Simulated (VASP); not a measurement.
# MoSeS in VASP: single point with PBEsol+D4

Aim: the single point of MoSeS with PBEsol+D4.

Everything below comes from runs of VASP 6.6.1. Logs are shortened: lines on timing, memory, paths and dates and some standing lists are left out, and cuts for length are marked.

### 1 The cell of the first run

The cell holds a slab with vacuum, 9 atoms: a = 5.363 Å, b = 5.363 Å, c = 24.337 Å, α = 90.00°, β = 90.00°, γ = 120.00°.

### 2 Single point, PBEsol+D4

Contents of INCAR:

```
SYSTEM = MoSeS
  ALGO = Normal
  DIPOL = 0.5 0.5 0.614
  EDIFF = 1E-6
  ENCUT = 400
  GGA = PS
  GGA_COMPAT = .FALSE.
  IDIPOL = 3
  ISIF = 2
  ISMEAR = 0
  IVDW = 13
  LASPH = .TRUE.
  LCHARG = .FALSE.
  LDIPOL = .TRUE.
  LREAL = .FALSE.
  LWAVE = .FALSE.
  NBANDS = 49
  NELM = 120
  NELMDL = -8
  PREC = Accurate
  SIGMA = 0.04
```

Contents of KPOINTS:

```
k-points
0
G
  9 9 1
  0 0 0
```

Contents of POSCAR:

```
MoSeS
1.0
    5.3630928839      0.0000000000      0.0000000000
   -2.6815464420      4.6445746803      0.0000000000
    0.0000000000      0.0000000000     24.3366439943
S Mo Se
3 3 3
Direct
    0.5000000000      0.0000000000      0.5446205225
    0.1666666667      0.3333333333      0.5431478566
    0.8333333333      0.6666666667      0.5493914445
    0.8326642716      0.3323659621      0.6117477054
    0.4997016904      0.6673357284      0.6117477054
    0.1676340379      0.0002983096      0.6117477054
    0.5000000000      0.0000000000      0.6836345580
    0.1666666667      0.3333333333      0.6835184307
    0.8333333333      0.6666666667      0.6830452762
```

Potentials or basis: VASP PAW PBE potentials, release 64 (S, Mo_sv, Se).

Launch:

```console
cat potpaw_PBE.64/S/POTCAR potpaw_PBE.64/Mo_sv/POTCAR potpaw_PBE.64/Se/POTCAR > POTCAR
mpirun -np 1 vasp_std > vasp.out
```

OUTCAR:

```text
SYSTEM = MoSeS
   EDIFF = 1E-6
   ENCUT = 400
   GGA = PS
   ISIF = 2
   ISMEAR = 0
   IVDW = 13
   LASPH = .TRUE.
   LREAL = .FALSE.
   NELM = 120
   NELMDL = -8
   PREC = Accurate

 ion  position               nearest neighbor table
   1  0.500  0.000  0.545-   5 2.42   4 2.42   6 2.42
   2  0.167  0.333  0.543-   6 2.45   5 2.45   4 2.45
   3  0.833  0.667  0.549-   6 2.35   5 2.35   4 2.35
   4  0.833  0.332  0.612-   3 2.35   1 2.42   2 2.45   9 2.49   7 2.50   8 2.50   6 3.09   5 3.09
                             5 3.10   6 3.10   6 3.10   5 3.10
   5  0.500  0.667  0.612-   3 2.35   1 2.42   2 2.45   9 2.49   7 2.50   8 2.50   4 3.09   6 3.09
                             4 3.10   6 3.10   6 3.10   4 3.10
   6  0.168  0.000  0.612-   3 2.35   1 2.42   2 2.45   9 2.49   7 2.50   8 2.50   4 3.09   5 3.09
                             5 3.10   4 3.10   5 3.10   4 3.10
   7  0.500  0.000  0.684-   5 2.50   4 2.50   6 2.50
   8  0.167  0.333  0.684-   6 2.50   5 2.50   4 2.50
   9  0.833  0.667  0.683-   6 2.49   5 2.49   4 2.49

  LATTYP: Found a hexagonal cell.
 ALAT       =     5.3630928839
 C/A-ratio  =     4.5378002062

  Lattice vectors:

 A1 = (   5.3630928839,   0.0000000000,   0.0000000000)
 A2 = (  -2.6815464420,   4.6445746803,   0.0000000000)
 A3 = (   0.0000000000,   0.0000000000,  24.3366439943)

Analysis of symmetry for initial positions (statically):
=====================================================================
 Subroutine PRICEL returns:
 Original cell was already a primitive cell.

 Routine SETGRP: Setting up the symmetry group for a
 hexagonal supercell.

 Subroutine GETGRP returns: Found  3 space group operations
 (whereof  1 operations were pure point group operations)
 out of a pool of 24 trial point group operations.

The static configuration has the point symmetry C_1 .
 The point group associated with its full space group is C_3 .

Analysis of symmetry for dynamics (positions and initial velocities):
=====================================================================
 Subroutine PRICEL returns:
 Original cell was already a primitive cell.

 Routine SETGRP: Setting up the symmetry group for a
 hexagonal supercell.

 Subroutine GETGRP returns: Found  3 space group operations
 (whereof  1 operations were pure point group operations)
 out of a pool of 24 trial point group operations.

The dynamic configuration has the point symmetry C_1 .
 The point group associated with its full space group is C_3 .

 Subroutine INISYM returns: Found  3 space group operations
 (whereof  1 operations are pure point group operations),
 and found     1 'primitive' translations

----------------------------------------------------------------------------------------

                                     Primitive cell

  volume of cell :     606.2084

  direct lattice vectors                    reciprocal lattice vectors
     5.363092884  0.000000000  0.000000000     0.186459571  0.107652484  0.000000000
    -2.681546442  4.644574680  0.000000000     0.000000000  0.215304967  0.000000000
     0.000000000  0.000000000 24.336643994     0.000000000  0.000000000  0.041090300

  length of vectors
     5.363092884  5.363092884 24.336643994     0.215304967  0.215304967  0.041090300

  position of ions in fractional coordinates (direct lattice)
     0.500000000  0.000000000  0.544620522
     0.166666667  0.333333333  0.543147857
     0.833333333  0.666666667  0.549391445
     0.832664272  0.332365962  0.611747705
     0.499701690  0.667335728  0.611747705
     0.167634038  0.000298310  0.611747705
     0.500000000  0.000000000  0.683634558
     0.166666667  0.333333333  0.683518431
     0.833333333  0.666666667  0.683045276

  ion indices of the primitive-cell ions
   primitive index   ion index
                 1           1
                 2           2
                 3           3
                 4           4
                 5           5
                 6           6
                 7           7
                 8           8
                 9           9

----------------------------------------------------------------------------------------

 KPOINTS: k-points

Automatic generation of k-mesh.
 Grid dimensions read from file:
 generate k-points for:    9    9    1

 Generating k-lattice:

  Cartesian coordinates                     Fractional coordinates (reciprocal lattice)
     0.020717730  0.011961387  0.000000000     0.111111111  0.000000000  0.000000000
     0.000000000  0.023922774  0.000000000     0.000000000  0.111111111  0.000000000
     0.000000000  0.000000000  0.041090300     0.000000000  0.000000000  1.000000000

  Length of vectors
     0.023922774  0.023922774  0.041090300

  Shift w.r.t. Gamma in fractional coordinates (k-lattice)
     0.000000000  0.000000000  0.000000000

 Subroutine IBZKPT returns following result:
 ===========================================

 Found     15 irreducible k-points:

 Following reciprocal coordinates:
            Coordinates               Weight
  0.000000  0.000000  0.000000      1.000000
  0.111111  0.000000  0.000000      6.000000
  0.222222  0.000000  0.000000      6.000000
  0.333333  0.000000  0.000000      6.000000
  0.444444  0.000000  0.000000      6.000000
  0.111111  0.111111  0.000000      6.000000
  0.222222  0.111111  0.000000      6.000000
 -0.222222  0.333333  0.000000      6.000000
  0.333333  0.111111  0.000000      6.000000
 -0.333333  0.444444  0.000000      6.000000
  0.444444  0.111111  0.000000      6.000000
  0.222222  0.222222  0.000000      6.000000
  0.333333  0.222222  0.000000      6.000000
 -0.333333 -0.444444  0.000000      6.000000
  0.333333  0.333333  0.000000      2.000000
   k-points           NKPTS =     15   k-points in BZ     NKDIM =     15   number of bands    NBANDS=     49
   number of dos      NEDOS =    301   number of ions     NIONS =      9
   total plane-waves  NPLWV = 207360
   dimension x,y,z NGX =    36 NGY =   36 NGZ =  160
   dimension x,y,z NGXF=    72 NGYF=   72 NGZF=  320
   ions per type =               3   3   3
   NGX,Y,Z   is equivalent  to a cutoff of  11.16, 11.16, 10.93 a.u.
   NGXF,Y,Z  is equivalent  to a cutoff of  22.32, 22.32, 21.86 a.u.
 SYSTEM =  MoSeS
   PREC   = accura    normal or accurate (medium, high low for compatibility)
   ISTART =      0    job   : 0-new  1-cont  2-samecut
   ICHARG =      2    charge: 1-file 2-atom 10-const
   ISPIN  =      1    spin polarized calculation?
   LNONCOLLINEAR =      F non collinear calculations
   LSORBIT =      F    spin-orbit coupling
   LASPH  =      T    aspherical Exc in radial PAW
   ENCUT  =  400.0 eV  29.40 Ry    5.42 a.u.   8.75  8.75 39.69*2*pi/ulx,y,z
   NELM   =    120;   NELMIN=  2; NELMDL= -8     # of ELM steps
   EDIFF  = 0.1E-05   stopping-criterion for ELM
   LREAL  =      F    real-space projection
   EDIFFG = 0.1E-04   stopping-criterion for IOM
   NSW    =      0    number of steps for IOM
   IBRION =     -1    ionic relax: 0-MD 1-quasi-New 2-CG
   NFREE  =      0    steps in history (QN), initial steepest desc. (CG)
   ISIF   =      2    stress and relaxation
   ISYM   =      2    0-nonsym 1-usesym 2-fastsym
   POTIM  = 0.5000    time-step for ionic-motion
   TEBEG  =    0.0;   TEEND  =   0.0 temperature during run
   PSTRESS=    0.0 pullay stress
   NELECT =      78.0000    total number of electrons
   NUPDOWN=      -1.0000    fix difference up-down
   EMIN   =  10.00;   EMAX   =-10.00  energy-range for DOS
   EFERMI =   0.00;   METHOD = LEGACY
   ISMEAR =     0;   SIGMA  =   0.04  broadening in eV -4-tet -1-fermi 0-gaus
   EFERMI_NEDOS =   21; number of points for ismear=-14 and -15
   IALGO  =     38    algorithm
   IMIX   =      4    mixing-type and parameters
     AMIX     =   0.40;   BMIX     =  1.00
     AMIX_MAG =   1.60;   BMIX_MAG =  1.00
  volume/ion in A,a.u.               =      67.36       454.54
  Fermi-wavevector in a.u.,A,eV,Ry     =   0.826480  1.561821  9.293722  0.683069
  Thomas-Fermi vector in A             =   1.938519
   LORBIT       =      0    0 simple, 1 ext, 2 COOP (PROOUT), +10 PAW based schemes
   GGA     = PS    functional components
   LHFCALC =     F    Hartree Fock is set to
   AEXX    =    0.0000 exact exchange contribution
   IVDW    =    13    specifies the selected vdW correction
   LEPSILON=     F    determine dielectric tensor
   LRPA    =     F    only Hartree local field effects (RPA)
 non-spin polarized calculation
 Gauss-broadening in eV      SIGMA  =   0.04
  energy-cutoff  :      400.00
  volume of cell :      606.21
 maximum number of plane-waves:     11035
   NGX = 17   NGY = 17   NGZ = 79

 dipolmoment           0.000000      0.000000      0.000039 electrons x Angstroem

 number of electron      77.9999995 magnetization

 dipolmoment           0.000000      0.000000     -0.098173 electrons x Angstroem

 Free energy of the ion-electron system (eV)
  ---------------------------------------------------
  ext. energy  EPLUGINS =         0.00000000
  ---------------------------------------------------
  free energy    TOTEN  =       -66.99071198 eV

  energy without entropy =      -66.99071198  energy(sigma->0) =      -66.99071198

 E-fermi :  -1.8319     XC(G=0):  -3.3890

 val. band max:       -2.1600227029   @ k =   0.0000   0.0000   0.0000
 cond. band min:      -0.6683107972   @ k =   0.4444   0.0000   0.0000
 fundamental gap:      1.4917119057
 Fermi energy:        -1.8319413737

 k-point     1 :       0.0000    0.0000    0.0000
  band No.  band energies     occupation
      1     -62.7696      2.00000
      2     -62.7089      2.00000
      3     -62.7089      2.00000
      4     -37.0661      2.00000
      5     -37.0426      2.00000
      6     -37.0029      2.00000
[... 41 lines left out ...]
     48       1.4343      0.00000
     49       1.4877      0.00000
[... 726 lines left out ...]
     48       1.3027      0.00000
     49       2.0261      0.00000

------------------------ aborting loop because EDIFF is reached ----------------------------------------

 vacuum level on the upper side and lower side of the slab       (xc-potential included)        -0.358         0.337

  DFT-D4 for vdW energy calculation

  Edisp (eV):   -1.70157

  FORCE on cell =-STRESS in cart. coord.  units (eV):
  Direction    XX          YY          ZZ          XY          YZ          ZX
  --------------------------------------------------------------------------------------
  -------------------------------------------------------------------------------------
  Total       6.25689     6.25689    -4.71379    -0.00000     0.00000     0.00000
  in kB      16.53664    16.53664   -12.45830    -0.00000     0.00000     0.00000
  external pressure =        6.87 kB  Pullay stress =        0.00 kB

 VOLUME and BASIS-vectors are now :
 -----------------------------------------------------------------------------
  energy-cutoff  :      400.00
  volume of cell :      606.21
      direct lattice vectors                 reciprocal lattice vectors
     5.363092884  0.000000000  0.000000000     0.186459571  0.107652484  0.000000000
    -2.681546442  4.644574680  0.000000000     0.000000000  0.215304967  0.000000000
     0.000000000  0.000000000 24.336643994     0.000000000  0.000000000  0.041090300

 POSITION                                       TOTAL-FORCE (eV/Angst)
 -----------------------------------------------------------------------------------
      2.68155      0.00000     13.25424        -0.000000      0.000000      1.071352
      0.00000      1.54819     13.21840        -0.000000      0.000000      1.513852
      2.68155      3.09638     13.37034        -0.000000      0.000000     -0.381791
      3.57440      1.54370     14.88789         0.334795     -0.306532     -0.605664
      0.89045      3.09949     14.88789        -0.432862     -0.136675     -0.605664
      0.89824      0.00139     14.88789         0.098066      0.443207     -0.605664
      2.68155      0.00000     16.63737        -0.000000      0.000000     -0.175012
      0.00000      1.54819     16.63454        -0.000000      0.000000     -0.214654
      2.68155      3.09638     16.62303        -0.000000      0.000000      0.003246
 -----------------------------------------------------------------------------------
    total drift:                                0.000002      0.000004      0.002316

  FREE ENERGIE OF THE ION-ELECTRON SYSTEM (eV)
  ---------------------------------------------------
  free  energy   TOTEN  =       -68.6922789366 eV

  energy  without entropy=      -68.6922789366  energy(sigma->0) =      -68.69227894

 vacuum level on the upper side and lower side of the slab         2.929         3.653
```

It took 8.7 min on 1 thread of AMD EPYC 7R13 (Zen 3), shared host; peak memory 0.59 GiB.

Results:

```yaml
Free_energy: -68.6923 eV
Largest_force: 1.514 eV/Å
Band_gap_on_the_k_mesh: 1.49 eV
Dispersion_energy_per_atom: -0.189 eV
```

Forces in eV/Å, atoms in the order of the input:
```
S    0.000  0.000  1.071
S    0.000  0.000  1.514
S    0.000  0.000 -0.382
Mo   0.335 -0.307 -0.606
Mo  -0.433 -0.137 -0.606
Mo   0.098  0.443 -0.606
Se   0.000  0.000 -0.175
Se   0.000  0.000 -0.215
Se   0.000  0.000  0.003
```

Levels at points of the mesh, in eV from the valence-band top:
| k point | band 36 | band 37 | band 38 | band 39 | band 40 | band 41 | band 42 | band 43 |
| --- | --- | --- | --- | --- | --- | --- | --- | --- |
| (0.00, 0.00, 0.00) | -0.82 | -0.65 | 0.00 | 0.00 | 2.14 | 2.14 | 2.44 | 2.44 |

Caveat: the PAW data sets were made with another functional, which shifts forces and pressure a little.
